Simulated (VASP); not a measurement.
# WSe2 in VASP: single point with PBEsol

Aim: the single point of WSe2 with PBEsol.

Program: VASP 6.6.1. These are calculated values, not measurements. Logs are shortened: lines on timing, memory, paths and dates and some standing lists are left out, and cuts for length are marked.

### 1 The cell of the first run

The cell holds a sheet with vacuum, 3 atoms: a = 3.270 Å, b = 3.270 Å, c = 30.520 Å, α = 90.00°, β = 90.00°, γ = 120.00°.

### 2 Single point, PBEsol

Input file INCAR:

```
PREC = Accurate
ENCUT = 400
EDIFF = 1E-6
ISMEAR = 0
SIGMA = 0.03
LREAL = False
LASPH = True
NELM = 120
ALGO = Normal
ISIF = 2
LWAVE = False
LCHARG = False
LDIPOL = True
IDIPOL = 3
DIPOL = 0.5 0.5 0.284
GGA = PS
NBANDS = 20
GGA_COMPAT = False
NELMDL = -8
```

Input file KPOINTS:

```
Automatic mesh
0
Gamma
  12 12 1
```

Input file POSCAR:

```
WSe2
1.0
    3.2702224358      0.0000000000      0.0000000000
   -1.6351112179      2.8320957054      0.0000000000
    0.0000000000      0.0000000000     30.5199999966
Se W
2 1
Direct
    0.6666666667      0.3333333333      0.2296010409
    0.6666666667      0.3333333333      0.3392062986
    0.3333333333      0.6666666667      0.2844036698
```

Potentials or basis: VASP PAW PBE potentials, release 64 (Se, W_sv).

Command:

```bash
cat potpaw_PBE.64/Se/POTCAR potpaw_PBE.64/W_sv/POTCAR > POTCAR
mpirun -np 1 vasp_std > vasp.out
```

OUTCAR:

```text
PREC = Accurate
   ENCUT = 400
   EDIFF = 1E-6
   ISMEAR = 0
   LREAL = False
   LASPH = True
   NELM = 120
   ISIF = 2
   GGA = PS
   NELMDL = -8

 ion  position               nearest neighbor table
   1  0.667  0.333  0.230-   3 2.52   3 2.52   3 2.52
   2  0.667  0.333  0.339-   3 2.52   3 2.52   3 2.52
   3  0.333  0.667  0.284-   2 2.52   2 2.52   2 2.52   1 2.52   1 2.52   1 2.52

  LATTYP: Found a hexagonal cell.
 ALAT       =     3.2702224358
 C/A-ratio  =     9.3326984925

  Lattice vectors:

 A1 = (   3.2702224358,   0.0000000000,   0.0000000000)
 A2 = (  -1.6351112179,   2.8320957054,   0.0000000000)
 A3 = (   0.0000000000,   0.0000000000,  30.5199999966)

Analysis of symmetry for initial positions (statically):
=====================================================================
 Subroutine PRICEL returns:
 Original cell was already a primitive cell.

 Routine SETGRP: Setting up the symmetry group for a
 hexagonal supercell.

 Subroutine GETGRP returns: Found 12 space group operations
 (whereof  6 operations were pure point group operations)
 out of a pool of 24 trial point group operations.

The static configuration has the point symmetry C_3v.
 The point group associated with its full space group is D_3h.

Analysis of symmetry for dynamics (positions and initial velocities):
=====================================================================
 Subroutine PRICEL returns:
 Original cell was already a primitive cell.

 Routine SETGRP: Setting up the symmetry group for a
 hexagonal supercell.

 Subroutine GETGRP returns: Found 12 space group operations
 (whereof  6 operations were pure point group operations)
 out of a pool of 24 trial point group operations.

The dynamic configuration has the point symmetry C_3v.
 The point group associated with its full space group is D_3h.

 Subroutine INISYM returns: Found 12 space group operations
 (whereof  6 operations are pure point group operations),
 and found     1 'primitive' translations

----------------------------------------------------------------------------------------

                                     Primitive cell

  volume of cell :     282.6635

  direct lattice vectors                    reciprocal lattice vectors
     3.270222436  0.000000000  0.000000000     0.305789597  0.176547706  0.000000000
    -1.635111218  2.832095705  0.000000000     0.000000000  0.353095412  0.000000000
     0.000000000  0.000000000 30.519999997     0.000000000  0.000000000  0.032765400

  length of vectors
[... 85 lines left out ...]
   ISYM   =      2    0-nonsym 1-usesym 2-fastsym
   POTIM  = 0.5000    time-step for ionic-motion
   TEBEG  =    0.0;   TEEND  =   0.0 temperature during run
   PSTRESS=    0.0 pullay stress
   NELECT =      26.0000    total number of electrons
   NUPDOWN=      -1.0000    fix difference up-down
   EMIN   =  10.00;   EMAX   =-10.00  energy-range for DOS
   EFERMI =   0.00;   METHOD = LEGACY
   ISMEAR =     0;   SIGMA  =   0.03  broadening in eV -4-tet -1-fermi 0-gaus
   EFERMI_NEDOS =   21; number of points for ismear=-14 and -15
   IALGO  =     38    algorithm
   IMIX   =      4    mixing-type and parameters
     AMIX     =   0.40;   BMIX     =  1.00
     AMIX_MAG =   1.60;   BMIX_MAG =  1.00
  volume/ion in A,a.u.               =      94.22       635.84
  Fermi-wavevector in a.u.,A,eV,Ry     =   0.738997  1.396502  7.430368  0.546117
  Thomas-Fermi vector in A             =   1.833054
   LORBIT       =      0    0 simple, 1 ext, 2 COOP (PROOUT), +10 PAW based schemes
   GGA     = PS    functional components
   LHFCALC =     F    Hartree Fock is set to
   AEXX    =    0.0000 exact exchange contribution
   IVDW    =     0    specifies the selected vdW correction
   LEPSILON=     F    determine dielectric tensor
   LRPA    =     F    only Hartree local field effects (RPA)
 non-spin polarized calculation
 Gauss-broadening in eV      SIGMA  =   0.03
  energy-cutoff  :      400.00
  volume of cell :      282.66
 maximum number of plane-waves:      5187
 NGX is ok and might be reduce to    24

 dipolmoment           0.000000      0.000000     -0.000018 electrons x Angstroem

 number of electron      25.9999999 magnetization

 dipolmoment           0.000000      0.000000      0.000004 electrons x Angstroem

 Free energy of the ion-electron system (eV)
  ---------------------------------------------------
  ext. energy  EPLUGINS =         0.00000000
  ---------------------------------------------------
  free energy    TOTEN  =       -23.23413309 eV

  energy without entropy =      -23.23413309  energy(sigma->0) =      -23.23413309

 E-fermi :  -2.5894     XC(G=0):  -2.6671

 val. band max:       -2.7822939497   @ k =   0.3333   0.3333   0.0000
 cond. band min:      -1.0932653993   @ k =   0.1667   0.1667   0.0000
 fundamental gap:      1.6890285504
 Fermi energy:        -2.5893808869

 k-point     1 :       0.0000    0.0000    0.0000
  band No.  band energies     occupation
      1     -76.7269      2.00000
      2     -40.9920      2.00000
      3     -40.8414      2.00000
      4     -40.8414      2.00000
      5     -17.6843      2.00000
      6     -16.3824      2.00000
[... 426 lines left out ...]
     19       3.7478      0.00000
     20       5.9313      0.00000

------------------------ aborting loop because EDIFF is reached ----------------------------------------

 vacuum level on the upper side and lower side of the slab       (xc-potential included)        -0.008        -0.008

  FORCE on cell =-STRESS in cart. coord.  units (eV):
  Direction    XX          YY          ZZ          XY          YZ          ZX
  --------------------------------------------------------------------------------------
  -------------------------------------------------------------------------------------
  Total        0.1261864      0.1261864      0.1878423      0.0000000     -0.0000000      0.0000000
  in kB        0.7152428      0.7152428      1.0647172      0.0000000     -0.0000000      0.0000000
  external PRESSURE =       0.8317343 kB  Pullay stress =       0.0000000 kB

 VOLUME and BASIS-vectors are now :
 -----------------------------------------------------------------------------
  energy-cutoff  :      400.00
  volume of cell :      282.66
      direct lattice vectors                 reciprocal lattice vectors
     3.270222436  0.000000000  0.000000000     0.305789597  0.176547706  0.000000000
    -1.635111218  2.832095705  0.000000000     0.000000000  0.353095412  0.000000000
     0.000000000  0.000000000 30.519999997     0.000000000  0.000000000  0.032765400

 POSITION                                       TOTAL-FORCE (eV/Angst)
 -----------------------------------------------------------------------------------
      1.63511      0.94403      7.00742         0.000000      0.000000     -0.064324
      1.63511      0.94403     10.35258        -0.000000     -0.000000      0.064324
     -0.00000      1.88806      8.68000        -0.000000      0.000000     -0.000000
 -----------------------------------------------------------------------------------
    total drift:                                0.000000     -0.000000      0.000204

  FREE ENERGIE OF THE ION-ELECTRON SYSTEM (eV)
  ---------------------------------------------------
  free  energy   TOTEN  =       -23.2341330854 eV

  energy  without entropy=      -23.2341330854  energy(sigma->0) =      -23.23413309

 vacuum level on the upper side and lower side of the slab         2.348         2.348
```

OSZICAR:

```text
N       E                     dE             d eps       ncg     rms          rms(c)
DAV:   1     0.155255443514E+03    0.15526E+03   -0.11533E+04   952   0.794E+02
DAV:   2    -0.103378268824E+02   -0.16559E+03   -0.16179E+03  1080   0.198E+02
DAV:   3    -0.240541603411E+02   -0.13716E+02   -0.13666E+02  1076   0.579E+01
[... 18 lines left out ...]
DAV:  22    -0.232341248082E+02   -0.95193E-05   -0.26013E-07   756   0.134E-03    0.870E-04
DAV:  23    -0.232341289994E+02   -0.41912E-05   -0.83262E-08   696   0.675E-04    0.283E-04
DAV:  24    -0.232341318046E+02   -0.28052E-05   -0.72850E-08   692   0.548E-04    0.186E-04
DAV:  25    -0.232341328960E+02   -0.10914E-05   -0.11076E-08   596   0.346E-04    0.191E-04
DAV:  26    -0.232341330854E+02   -0.18946E-06   -0.28952E-11   512   0.142E-04
   1 F= -.23234133E+02 E0= -.23234133E+02  d E =-.258774E-21
```

stdout:

```text
POSCAR found type information on POSCAR SeW
 POSCAR found :  2 types and       3 ions
 scaLAPACK will be used
 -----------------------------------------------------------------------------
|                                                                             |
|                                                                             |
|     You enforced a specific xc type in the INCAR file but a different       |
|     I HOPE YOU KNOW WHAT YOU ARE DOING!                                     |
|                                                                             |
 -----------------------------------------------------------------------------

 LDA part: xc-table for (Slater+PW92), standard interpolation
 POSCAR, INCAR and KPOINTS ok, starting setup
 FFT: planning ... GRIDC
 FFT: planning ... GRID_SOFT
 FFT: planning ... GRID
 WAVECAR not read
 entering main loop
```

Run time: 2.3 min. Hardware: 1 thread of Intel Xeon 8481C, shared host; peak memory 0.35 GiB.

What came out:

- Free energy: -23.2341 eV
- Largest force: 0.064 eV/Å
- Band gap on the k mesh: 1.69 eV

Forces in eV/Å, atoms in the order of the input:
```
Se   0.000  0.000 -0.064
Se   0.000  0.000  0.064
W    0.000  0.000  0.000
```

Caveat: the PAW data sets were made with another functional, which shifts forces and pressure a little; spin-orbit coupling is left out, which moves the levels of the heavy elements.
